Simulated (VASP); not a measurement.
# In (I4/mmm) in VASP: further runs

Runs on In. Level: LDA. Tasks: electric field gradients.

Program: VASP 6.6.1. These are calculated values, not measurements. Logs are shortened: lines on timing, memory, paths and dates and some standing lists are left out, and cuts for length are marked.

## (1) The cell of the first run

It takes space group I4/mmm (No. 139, tetragonal). Conventional cell: a = 3.263 Å, b = 3.263 Å, c = 4.964 Å, α = 90.00°, β = 90.00°, γ = 90.00°. Within 4.3 Å of In (site symmetry 4/mmm) lie 12 In at 3.26 to 3.39 Å.

## (2) Electric field gradients, LDA (26.43 Å³/atom)

The input, INCAR:

```
SYSTEM = In
PREC = Accurate ; ENCUT = 520
EDIFF = 1E-8 ; ISMEAR = -1
SIGMA = 0.05 ; LREAL = .False.
LASPH = .True. ; NELM = 80
ALGO = Normal ; ISIF = 2
LWAVE = .False. ; LCHARG = .False.
LEFG = .True. ; ISYM = 0
NBANDS = 12
```

The input, KPOINTS:

```
regular mesh
0
Gamma
  12 12 14
  0 0 0
```

The input, POSCAR:

```
In
1.0
   -1.6315525314      1.6315525314      2.4821691634
    1.6315525314     -1.6315525314      2.4821691634
    1.6315525314      1.6315525314     -2.4821691634
In
1
Direct
    0.0000000000      0.0000000000      0.0000000000
```

Potentials or basis: VASP PAW LDA potentials, release 64 (In_d).

The run is started by

```bash
$ cat potpaw_LDA.64/In_d/POTCAR > POTCAR
$ mpirun -np 1 vasp_std > vasp.out
```

OUTCAR:

```text
SYSTEM = In
   PREC = Accurate
   ENCUT = 520
   EDIFF = 1E-8
   ISMEAR = -1
   LREAL = .False.
   LASPH = .True.
   NELM = 80
   ISIF = 2
   ISYM = 0

 ion  position               nearest neighbor table
   1  0.000  0.000  0.000-

IMPORTANT INFORMATION: All symmetrisations will be switched off!
NOSYMM: (Re-)initialisation of all symmetry stuff for point group C_1.

----------------------------------------------------------------------------------------

                                     Primitive cell

  volume of cell :      26.4298

  direct lattice vectors                    reciprocal lattice vectors
    -1.631552531  1.631552531  2.482169163     0.000000000  0.306456575  0.201436714
     1.631552531 -1.631552531  2.482169163     0.306456575  0.000000000  0.201436714
     1.631552531  1.631552531 -2.482169163     0.306456575  0.306456575  0.000000000

  length of vectors
     3.388966078  3.388966078  3.388966078     0.366732030  0.366732030  0.433395044

  position of ions in fractional coordinates (direct lattice)
     0.000000000  0.000000000  0.000000000

  ion indices of the primitive-cell ions
   primitive index   ion index
                 1           1

----------------------------------------------------------------------------------------

 KPOINTS: regular mesh

Automatic generation of k-mesh.
 Grid dimensions read from file:
 generate k-points for:   12   12   14

 Generating k-lattice:

  Cartesian coordinates                     Fractional coordinates (reciprocal lattice)
     0.000000000  0.025538048  0.016786393     0.083333333  0.000000000  0.000000000
     0.025538048  0.000000000  0.016786393     0.000000000  0.083333333  0.000000000
     0.021889755  0.021889755  0.000000000     0.000000000  0.000000000  0.071428571

  Length of vectors
     0.030561003  0.030561003  0.030956789

  Shift w.r.t. Gamma in fractional coordinates (k-lattice)
     0.000000000  0.000000000  0.000000000

 -----------------------------------------------------------------------------
|                                                                             |
|           W    W    AA    RRRRR   N    N  II  N    N   GGGG   !!!           |
|           W    W   A  A   R    R  NN   N  II  NN   N  G    G  !!!           |
|           W    W  A    A  R    R  N N  N  II  N N  N  G       !!!           |
|           W WW W  AAAAAA  RRRRR   N  N N  II  N  N N  G  GGG   !            |
|           WW  WW  A    A  R   R   N   NN  II  N   NN  G    G                |
|           W    W  A    A  R    R  N    N  II  N    N   GGGG   !!!           |
|                                                                             |
|     Your reciprocal lattice and k-lattice belong to different lattice       |
|     classes:                                                                |
|                                                                             |
|        The reciprocal lattice is body-centered tetragonal,                  |
|        whereas your k-lattice is base-centered monoclinic.                  |
|                                                                             |
|     Results are often still useful ...                                      |
|                                                                             |
 -----------------------------------------------------------------------------

 WARNING: IBZKPT: internal override: KBLOWUP is changed to .FALSE.
      ... skipping the blow-up phase ...

 Subroutine IBZKPT returns following result:
 ===========================================

 Found   1012 irreducible k-points:

 Following reciprocal coordinates:
            Coordinates               Weight
  0.000000  0.000000  0.000000      1.000000
  0.083333 -0.000000 -0.000000      2.000000
  0.166667 -0.000000  0.000000      2.000000
  0.250000 -0.000000  0.000000      2.000000
  0.333333 -0.000000  0.000000      2.000000
  0.416667  0.000000 -0.000000      2.000000
[... 16 lines left out ...]
  0.250000  0.166667 -0.000000      2.000000
  0.333333  0.166667  0.000000      2.000000
 [... further k-points ...]
   k-points           NKPTS =   1012   k-points in BZ     NKDIM =   1012   number of bands    NBANDS=     12
   number of dos      NEDOS =    301   number of ions     NIONS =      1
   total plane-waves  NPLWV =  21952
   dimension x,y,z NGX =    28 NGY =   28 NGZ =   28
   dimension x,y,z NGXF=    56 NGYF=   56 NGZF=   56
   ions per type =               1
   NGX,Y,Z   is equivalent  to a cutoff of  13.74, 13.74, 13.74 a.u.
   NGXF,Y,Z  is equivalent  to a cutoff of  27.47, 27.47, 27.47 a.u.
 SYSTEM =  In
   PREC   = accura    normal or accurate (medium, high low for compatibility)
   ISTART =      0    job   : 0-new  1-cont  2-samecut
   ICHARG =      2    charge: 1-file 2-atom 10-const
   ISPIN  =      1    spin polarized calculation?
   LNONCOLLINEAR =      F non collinear calculations
   LSORBIT =      F    spin-orbit coupling
   LASPH  =      T    aspherical Exc in radial PAW
   ENCUT  =  520.0 eV  38.22 Ry    6.18 a.u.   6.30  6.30  6.30*2*pi/ulx,y,z
   NELM   =     80;   NELMIN=  2; NELMDL= -5     # of ELM steps
   EDIFF  = 0.1E-07   stopping-criterion for ELM
   LREAL  =      F    real-space projection
   EDIFFG = 0.1E-06   stopping-criterion for IOM
   NSW    =      0    number of steps for IOM
   IBRION =     -1    ionic relax: 0-MD 1-quasi-New 2-CG
   NFREE  =      0    steps in history (QN), initial steepest desc. (CG)
   ISIF   =      2    stress and relaxation
   ISYM   =      0    0-nonsym 1-usesym 2-fastsym
   POTIM  = 0.5000    time-step for ionic-motion
   TEBEG  =    0.0;   TEEND  =   0.0 temperature during run
   PSTRESS=    0.0 pullay stress
   NELECT =      13.0000    total number of electrons
   NUPDOWN=      -1.0000    fix difference up-down
   EMIN   =  10.00;   EMAX   =-10.00  energy-range for DOS
   EFERMI =   0.00;   METHOD = LEGACY
   ISMEAR =    -1;   SIGMA  =   0.05  broadening in eV -4-tet -1-fermi 0-gaus
   EFERMI_NEDOS =   21; number of points for ismear=-14 and -15
   IALGO  =     38    algorithm
   IMIX   =      4    mixing-type and parameters
     AMIX     =   0.40;   BMIX     =  1.00
     AMIX_MAG =   1.60;   BMIX_MAG =  1.00
  volume/ion in A,a.u.               =      26.43       178.36
  Fermi-wavevector in a.u.,A,eV,Ry     =   1.292284  2.442064 22.721717  1.669999
  Thomas-Fermi vector in A             =   2.424002
   LORBIT       =      0    0 simple, 1 ext, 2 COOP (PROOUT), +10 PAW based schemes
   GGA     = CA    functional components
   LHFCALC =     F    Hartree Fock is set to
   AEXX    =    0.0000 exact exchange contribution
   IVDW    =     0    specifies the selected vdW correction
   LEPSILON=     F    determine dielectric tensor
   LRPA    =     F    only Hartree local field effects (RPA)
 non-spin polarized calculation
  energy-cutoff  :      520.00
  volume of cell :       26.43
 maximum number of plane-waves:       728
 NGX is ok and might be reduce to    28

 number of electron      13.0000005 magnetization

 Free energy of the ion-electron system (eV)
  ---------------------------------------------------
  ext. energy  EPLUGINS =         0.00000000
  ---------------------------------------------------
  free energy    TOTEN  =        -3.20096612 eV

  energy without entropy =       -3.19684259  energy(sigma->0) =       -3.19890436

 E-fermi :   7.0672     XC(G=0): -10.4780

 val. band max:        7.0651028472   @ k =   0.1667   0.1667   0.2857
 cond. band min:       7.0676514943   @ k =   0.0000  -0.2500   0.4286
 fundamental gap:      0.0025486471
 Fermi energy:         7.0672098695

 k-point     1 :       0.0000    0.0000    0.0000
  band No.  band energies     occupation
      1      -7.5064      2.00000
      2      -7.4021      2.00000
      3      -7.4015      2.00000
      4      -7.3208      2.00000
      5      -7.2186      2.00000
      6      -2.3924      2.00000
      7      17.4297      0.00000
      8      17.4305      0.00000
      9      17.5846      0.00000
     10      18.7672      0.00000
     11      21.0225      0.00000
     12      21.1592      0.00000
[... 331 lines left out ...]
 k-point    24 :       0.3333    0.1667    0.0000
  band No.  band energies     occupation
      1      -7.4490      2.00000
      2      -7.4137      2.00000
      3      -7.3554      2.00000
      4      -7.1981      2.00000
      5      -7.1761      2.00000
      6       1.4244      2.00000
      7       6.7897      1.99226
      8      11.6433      0.00000
      9      14.3421      0.00000
     10      17.2147      0.00000
     11      20.3059      0.00000
     12      22.0950      0.00000

 [... further k-points ...]

------------------------ aborting loop because EDIFF is reached ----------------------------------------

  FORCE on cell =-STRESS in cart. coord.  units (eV):
  Direction    XX          YY          ZZ          XY          YZ          ZX
  --------------------------------------------------------------------------------------
  -------------------------------------------------------------------------------------
  Total       -0.5044858     -0.5044866     -0.4291297     -0.0241885      0.0244061      0.0244062
  in kB      -30.5820119    -30.5820620    -26.0139131     -1.4663090      1.4794991      1.4795104
  external PRESSURE =     -29.0593290 kB  Pullay stress =       0.0000000 kB

 VOLUME and BASIS-vectors are now :
 -----------------------------------------------------------------------------
  energy-cutoff  :      520.00
  volume of cell :       26.43
      direct lattice vectors                 reciprocal lattice vectors
    -1.631552531  1.631552531  2.482169163     0.000000000  0.306456575  0.201436714
     1.631552531 -1.631552531  2.482169163     0.306456575  0.000000000  0.201436714
     1.631552531  1.631552531 -2.482169163     0.306456575  0.306456575  0.000000000

 POSITION                                       TOTAL-FORCE (eV/Angst)
 -----------------------------------------------------------------------------------
      0.00000      0.00000      0.00000         0.000000     -0.000001      0.000000
 -----------------------------------------------------------------------------------
    total drift:                                0.000000     -0.000001      0.000000

  FREE ENERGIE OF THE ION-ELECTRON SYSTEM (eV)
  ---------------------------------------------------
  free  energy   TOTEN  =        -3.2009661158 eV

  energy  without entropy=       -3.1968425944  energy(sigma->0) =       -3.19890436

 Electric field gradients (V/A^2)
---------------------------------------------------------------------
 ion       V_xx      V_yy      V_zz      V_xy      V_xz      V_yz
---------------------------------------------------------------------
   1      -9.141    -9.141    18.283     1.571    -1.787    -1.787
---------------------------------------------------------------------

 Electric field gradients after diagonalization (V/A^2)
 (convention: |V_zz| > |V_xx| > |V_yy|)
----------------------------------------------------------------------
 ion       V_xx      V_yy      V_zz     asymmetry (V_yy - V_xx)/ V_zz
----------------------------------------------------------------------
   1     -10.713    -7.815    18.528       0.156
----------------------------------------------------------------------

           NMR quadrupolar parameters

 Cq : quadrupolar parameter    Cq=e*Q*V_zz/h
 eta: asymmetry parameters     (V_yy - V_xx)/ V_zz
 Q  : nuclear electric quadrupole moment in mb (millibarn)
----------------------------------------------------------------------
 ion       Cq(MHz)       eta       Q (mb)
----------------------------------------------------------------------
   1       0.045       0.156       1.000
----------------------------------------------------------------------
```

It took 2.2 min on 1 thread of Intel Xeon 6975P-C (Granite Rapids), shared host; peak memory 0.39 GiB.

What came out:

| Property | Result |
| --- | --- |
| Free energy | -3.2010 eV |
| Pressure | -2.9 GPa |
| Band gap on the k mesh | zero (an odd number of electrons rules out a gap without spin polarisation) |
| Largest electric field gradient by atom | In +18.5 V/Å² |

Stress tensor (GPa, compression positive):
```
-3.06 -0.15  0.15
-0.15 -3.06  0.15
 0.15  0.15 -2.60
```

Levels at points of the mesh, in eV from the Fermi level:
| k point | band 4 | band 5 | band 6 | band 7 | band 8 | band 9 |
| --- | --- | --- | --- | --- | --- | --- |
| (0.00, 0.00, 0.00) | -14.39 | -14.29 | -9.46 | 10.36 | 10.36 | 10.52 |
| (0.50, 0.00, 0.00) | -14.20 | -14.16 | -4.32 | -3.27 | 7.42 | 8.99 |
| (0.00, 0.50, 0.00) | -14.20 | -14.16 | -4.32 | -3.27 | 7.42 | 8.99 |
| (0.50, 0.50, 0.00) | -14.18 | -14.09 | -1.89 | -1.73 | 3.49 | 3.92 |
| (0.00, 0.00, 0.50) | -14.18 | -14.09 | -1.89 | -1.73 | 3.49 | 3.92 |
| (0.50, 0.00, 0.50) | -14.20 | -14.16 | -4.32 | -3.27 | 7.42 | 8.99 |
| (0.00, 0.50, 0.50) | -14.20 | -14.16 | -4.32 | -3.27 | 7.42 | 8.99 |
| (0.50, 0.50, 0.50) | -14.15 | -14.15 | -2.97 | -2.58 | 4.68 | 4.68 |

Electric field gradients, principal values (V/Å²):
| atom | least | middle | greatest (by size) |
| --- | --- | --- | --- |
| 1 In | -7.815 | -10.713 | 18.528 |

Caveat: without QUAD_EFG the Cq values of the log hold for a quadrupole moment of 1 mb, not for the nuclei; spin-orbit coupling is left out, which moves the levels of the heavy elements.

## (3) Electric field gradients, LDA (25.91 Å³/atom)

This run uses another cell than the first one, of 25.91 Å³/atom.

The input, INCAR:

```
SYSTEM = In
PREC = Accurate
ENCUT = 400
EDIFF = 1E-8
ISMEAR = -1
SIGMA = 0.05
LREAL = .False.
LASPH = .True.
NELM = 120
ALGO = Normal
ISIF = 2
LWAVE = .False.
LCHARG = .False.
LEFG = .True.
ISYM = 0
NBANDS = 12
GGA_COMPAT = .False.
```

KPOINTS is that of step 2.

The input, POSCAR:

```
In
1.0
   -1.6207113306      1.6207113306      2.4656758579
    1.6207113306     -1.6207113306      2.4656758579
    1.6207113306      1.6207113306     -2.4656758579
In
1
Direct
    0.0000000000      0.0000000000      0.0000000000
```

Potentials or basis: VASP PAW LDA potentials, release 64 (In_d).

The run is started by

```bash
$ cat potpaw_LDA.64/In_d/POTCAR > POTCAR
$ mpirun -np 1 vasp_std > vasp.out
```

OUTCAR:

```text
SYSTEM = In
   PREC = Accurate
   ENCUT = 400
   EDIFF = 1E-8
   ISMEAR = -1
   LREAL = .False.
   LASPH = .True.
   NELM = 120
   ISIF = 2
   ISYM = 0

 ion  position               nearest neighbor table
   1  0.000  0.000  0.000-

IMPORTANT INFORMATION: All symmetrisations will be switched off!
NOSYMM: (Re-)initialisation of all symmetry stuff for point group C_1.

----------------------------------------------------------------------------------------

                                     Primitive cell

  volume of cell :      25.9064

[... 549 lines left out ...]

  FREE ENERGIE OF THE ION-ELECTRON SYSTEM (eV)
  ---------------------------------------------------
  free  energy   TOTEN  =        -3.2090392912 eV

  energy  without entropy=       -3.2049657141  energy(sigma->0) =       -3.20700250

 Electric field gradients (V/A^2)
---------------------------------------------------------------------
 ion       V_xx      V_yy      V_zz      V_xy      V_xz      V_yz
---------------------------------------------------------------------
   1      -9.392    -9.392    18.785     1.989    -1.822    -1.822
---------------------------------------------------------------------

 Electric field gradients after diagonalization (V/A^2)
 (convention: |V_zz| > |V_xx| > |V_yy|)
----------------------------------------------------------------------
 ion       V_xx      V_yy      V_zz     asymmetry (V_yy - V_xx)/ V_zz
----------------------------------------------------------------------
   1     -11.381    -7.654    19.036       0.196
----------------------------------------------------------------------

           NMR quadrupolar parameters

 Cq : quadrupolar parameter    Cq=e*Q*V_zz/h
 eta: asymmetry parameters     (V_yy - V_xx)/ V_zz
 Q  : nuclear electric quadrupole moment in mb (millibarn)
----------------------------------------------------------------------
 ion       Cq(MHz)       eta       Q (mb)
----------------------------------------------------------------------
   1       0.046       0.196       1.000
----------------------------------------------------------------------
```

stdout:

```text
POSCAR found type information on POSCAR In
 POSCAR found :  1 types and       1 ions
 scaLAPACK will be used
 LDA part: xc-table for (Slater(with rela. corr.)+CA(PZ))
 , standard interpolation
 -----------------------------------------------------------------------------
[... 26 lines left out ...]
     0.0000778    -0.0053226     0.0082193     0.2224307     0.0082205    -0.0000011
     0.0001071    -0.0053226     0.0082193     0.2224307     0.0082205    -0.0000011
     0.0001475    -0.0053226     0.0082193     0.2224307     0.0082205    -0.0000011

     0.0000565    -1.8260624     1.6758328   -15.0101222     1.6758525     0.0000164
     0.0000778    -1.8259115     1.6756992   -15.0084027     1.6757190     0.0000164
     0.0001071    -1.8256722     1.6754878   -15.0056443     1.6755076     0.0000164
     0.0001475    -1.8252944     1.6751547   -15.0012374     1.6751745     0.0000164
```

Run time: 4.3 min. Hardware: 1 thread of Oxide Virtual Turin-like, shared host; peak memory 0.27 GiB.

What came out:

```
Free energy                             : -3.2090 eV
Pressure                                : -2.2 GPa
Band gap on the k mesh                  : zero (an odd number of electrons rules out a gap without spin polarisation)
Largest electric field gradient by atom : In +19.0 V/Å²
```

Electric field gradients, principal values (V/Å²):
```csv
atom,least,middle,greatest (by size)
1 In,-7.654,-11.381,19.036
```

Caveat: without QUAD_EFG the Cq values of the log hold for a quadrupole moment of 1 mb, not for the nuclei; spin-orbit coupling is left out, which moves the levels of the heavy elements.
